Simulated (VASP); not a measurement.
# AgBr (Fm-3m) in VASP: single point with PBE

Aim: the single point of AgBr with PBE.

All numbers are computed with VASP 6.6.1; they aren't measurements. Logs are shortened: lines on timing, memory, paths and dates and some standing lists are left out, and cuts for length are marked.

**1. The cell of the first run**

It takes space group Fm-3m (No. 225, cubic). Conventional cell: a = 5.841 Å, b = 5.841 Å, c = 5.841 Å, α = 90.00°, β = 90.00°, γ = 90.00°. Within 3.8 Å of Ag (site symmetry m-3m) lie 6 Br at 2.92 Å. Within 3.8 Å of Br (site symmetry m-3m) lie 6 Ag at 2.92 Å.

**2. Single point, PBE**

Contents of INCAR:

```
SYSTEM = AgBr
ALGO = Normal
EDIFF = 1E-6
ENCUT = 500
GGA = PE
GGA_COMPAT = .FALSE.
ISIF = 2
ISMEAR = 0
LASPH = .TRUE.
LCHARG = .TRUE.
LELF = .TRUE.
LREAL = .FALSE.
LVHAR = .TRUE.
LWAVE = .FALSE.
NBANDS = 16
NELM = 120
PREC = Accurate
SIGMA = 0.02
```

Contents of KPOINTS:

```
k-points
0
G
  8 8 8
  0 0 0
```

Contents of POSCAR:

```
AgBr
1.0
    0.0000000000      2.9205163426      2.9205163426
    2.9205163426      0.0000000000      2.9205163426
    2.9205163426      2.9205163426      0.0000000000
Ag Br
1 1
Direct
    0.0000000000      0.0000000000      0.0000000000
    0.5000000000      0.5000000000      0.5000000000
```

Potentials or basis: VASP PAW PBE potentials, release 64 (Ag, Br).

Command:

```sh
cat potpaw_PBE.64/Ag/POTCAR potpaw_PBE.64/Br/POTCAR > POTCAR
mpirun -np 1 vasp_std > vasp.out
```

OUTCAR:

```text
SYSTEM = AgBr
   EDIFF = 1E-6
   ENCUT = 500
   GGA = PE
   ISIF = 2
   ISMEAR = 0
   LASPH = .TRUE.
   LREAL = .FALSE.
   NELM = 120
   PREC = Accurate

 ion  position               nearest neighbor table
   1  0.000  0.000  0.000-   2 2.92   2 2.92   2 2.92   2 2.92   2 2.92   2 2.92
   2  0.500  0.500  0.500-   1 2.92   1 2.92   1 2.92   1 2.92   1 2.92   1 2.92

  LATTYP: Found a face centered cubic cell.
 ALAT       =     5.8410326852

  Lattice vectors:

 A1 = (   0.0000000000,   2.9205163426,   2.9205163426)
 A2 = (   2.9205163426,   0.0000000000,   2.9205163426)
 A3 = (   2.9205163426,   2.9205163426,   0.0000000000)

Analysis of symmetry for initial positions (statically):
=====================================================================
 Subroutine PRICEL returns:
 Original cell was already a primitive cell.

 Routine SETGRP: Setting up the symmetry group for a
 face centered cubic supercell.

 Subroutine GETGRP returns: Found 48 space group operations
 (whereof 48 operations were pure point group operations)
 out of a pool of 48 trial point group operations.

The static configuration has the point symmetry O_h .

Analysis of symmetry for dynamics (positions and initial velocities):
=====================================================================
 Subroutine PRICEL returns:
 Original cell was already a primitive cell.

 Routine SETGRP: Setting up the symmetry group for a
 face centered cubic supercell.

 Subroutine GETGRP returns: Found 48 space group operations
 (whereof 48 operations were pure point group operations)
 out of a pool of 48 trial point group operations.

The dynamic configuration has the point symmetry O_h .

 Subroutine INISYM returns: Found 48 space group operations
 (whereof 48 operations are pure point group operations),
 and found     1 'primitive' translations

----------------------------------------------------------------------------------------

                                     Primitive cell

  volume of cell :      49.8206

  direct lattice vectors                    reciprocal lattice vectors
     0.000000000  2.920516343  2.920516343    -0.171202603  0.171202603  0.171202603
     2.920516343  0.000000000  2.920516343     0.171202603 -0.171202603  0.171202603
     2.920516343  2.920516343  0.000000000     0.171202603  0.171202603 -0.171202603

  length of vectors
     4.130233821  4.130233821  4.130233821     0.296531607  0.296531607  0.296531607

  position of ions in fractional coordinates (direct lattice)
[... 73 lines left out ...]
   ISPIN  =      1    spin polarized calculation?
   LNONCOLLINEAR =      F non collinear calculations
   LSORBIT =      F    spin-orbit coupling
   LASPH  =      T    aspherical Exc in radial PAW
   ENCUT  =  500.0 eV  36.75 Ry    6.06 a.u.   7.53  7.53  7.53*2*pi/ulx,y,z
   NELM   =    120;   NELMIN=  2; NELMDL= -5     # of ELM steps
   EDIFF  = 0.1E-05   stopping-criterion for ELM
   LREAL  =      F    real-space projection
[... 7 lines left out ...]
   TEBEG  =    0.0;   TEEND  =   0.0 temperature during run
   PSTRESS=    0.0 pullay stress
   NELECT =      18.0000    total number of electrons
   NUPDOWN=      -1.0000    fix difference up-down
   EMIN   =  10.00;   EMAX   =-10.00  energy-range for DOS
   EFERMI =   0.00;   METHOD = LEGACY
   ISMEAR =     0;   SIGMA  =   0.02  broadening in eV -4-tet -1-fermi 0-gaus
   EFERMI_NEDOS =   21; number of points for ismear=-14 and -15
   IALGO  =     38    algorithm
   IMIX   =      4    mixing-type and parameters
     AMIX     =   0.40;   BMIX     =  1.00
     AMIX_MAG =   1.60;   BMIX_MAG =  1.00
  volume/ion in A,a.u.               =      24.91       168.10
  Fermi-wavevector in a.u.,A,eV,Ry     =   1.165993  2.203408 18.497667  1.359540
  Thomas-Fermi vector in A             =   2.302512
   LORBIT       =      0    0 simple, 1 ext, 2 COOP (PROOUT), +10 PAW based schemes
   GGA     = PE    functional components
   LHFCALC =     F    Hartree Fock is set to
   AEXX    =    0.0000 exact exchange contribution
   IVDW    =     0    specifies the selected vdW correction
   LEPSILON=     F    determine dielectric tensor
   LRPA    =     F    only Hartree local field effects (RPA)
 non-spin polarized calculation
 Gauss-broadening in eV      SIGMA  =   0.02
  energy-cutoff  :      500.00
  volume of cell :       49.82
 maximum number of plane-waves:      1283
   NGX = 15   NGY = 15   NGZ = 15

 number of electron      18.0000001 magnetization

 Free energy of the ion-electron system (eV)
  ---------------------------------------------------
  ext. energy  EPLUGINS =         0.00000000
  ---------------------------------------------------
  free energy    TOTEN  =        -5.00027249 eV

  energy without entropy =       -5.00027249  energy(sigma->0) =       -5.00027249

 E-fermi :   3.1170     XC(G=0):  -9.5962

 val. band max:        2.9971237547   @ k =   0.5000   0.0000   0.0000
 cond. band min:       3.6844216158   @ k =   0.0000   0.0000   0.0000
 fundamental gap:      0.6872978611
 Fermi energy:         3.1169556867

 k-point     1 :       0.0000    0.0000    0.0000
  band No.  band energies     occupation
      1     -11.7572      2.00000
      2       0.4107      2.00000
      3       0.4107      2.00000
      4       0.4112      2.00000
      5       0.4112      2.00000
      6       0.4112      2.00000
[... 433 lines left out ...]
      3      -0.7590      2.00000
      4      -0.7415      2.00000
      5       0.6354      2.00000
      6       0.6863      2.00000
[... 8 lines left out ...]
     15      15.4335      0.00000
     16      17.1597      0.00000

 [... further k-points ...]

------------------------ aborting loop because EDIFF is reached ----------------------------------------

  FORCE on cell =-STRESS in cart. coord.  units (eV):
  Direction    XX          YY          ZZ          XY          YZ          ZX
  --------------------------------------------------------------------------------------
  -------------------------------------------------------------------------------------
  Total       -0.0113142     -0.0113142     -0.0113142      0.0000000      0.0000000     -0.0000000
  in kB       -0.3638539     -0.3638539     -0.3638539      0.0000000      0.0000000     -0.0000000
  external PRESSURE =      -0.3638539 kB  Pullay stress =       0.0000000 kB

 VOLUME and BASIS-vectors are now :
 -----------------------------------------------------------------------------
  energy-cutoff  :      500.00
  volume of cell :       49.82
      direct lattice vectors                 reciprocal lattice vectors
     0.000000000  2.920516343  2.920516343    -0.171202603  0.171202603  0.171202603
     2.920516343  0.000000000  2.920516343     0.171202603 -0.171202603  0.171202603
     2.920516343  2.920516343  0.000000000     0.171202603  0.171202603 -0.171202603

 POSITION                                       TOTAL-FORCE (eV/Angst)
 -----------------------------------------------------------------------------------
      0.00000      0.00000      0.00000         0.000000      0.000000      0.000000
      2.92052      2.92052      2.92052        -0.000000     -0.000000     -0.000000
 -----------------------------------------------------------------------------------
    total drift:                               -0.000000      0.000000      0.000000

  FREE ENERGIE OF THE ION-ELECTRON SYSTEM (eV)
  ---------------------------------------------------
  free  energy   TOTEN  =        -5.0002724861 eV

  energy  without entropy=       -5.0002724861  energy(sigma->0) =       -5.00027249
```

stdout:

```text
POSCAR found type information on POSCAR AgBr
 POSCAR found :  2 types and       2 ions
 scaLAPACK will be used
 LDA part: xc-table for (Slater+PW92), standard interpolation
 POSCAR, INCAR and KPOINTS ok, starting setup
 FFT: planning ... GRIDC
 FFT: planning ... GRID_SOFT
 FFT: planning ... GRID
 WAVECAR not read
 entering main loop
```

It took 23 s on 1 thread of AMD EPYC 7R13 (Zen 3), shared host; peak memory 0.15 GiB.

What came out:

```
Free energy            : -5.0003 eV
Pressure               : 0.0 GPa
Band gap on the k mesh : 0.69 eV (least direct gap 2.44 eV)
```

Levels at points of the mesh, in eV from the valence-band top:
```csv
k point,band 7,band 8,band 9,band 10,band 11,band 12
"(0.00, 0.00, 0.00)",-1.75,-1.75,-1.75,0.69,9.93,9.93
"(0.50, 0.00, 0.00)",-2.00,0.00,0.00,3.88,6.29,6.86
"(0.50, 0.50, 0.00)",-2.23,-2.23,-2.16,1.71,7.15,8.86
```

Caveat: semilocal functionals underestimate gaps, and a narrow one can read as zero.
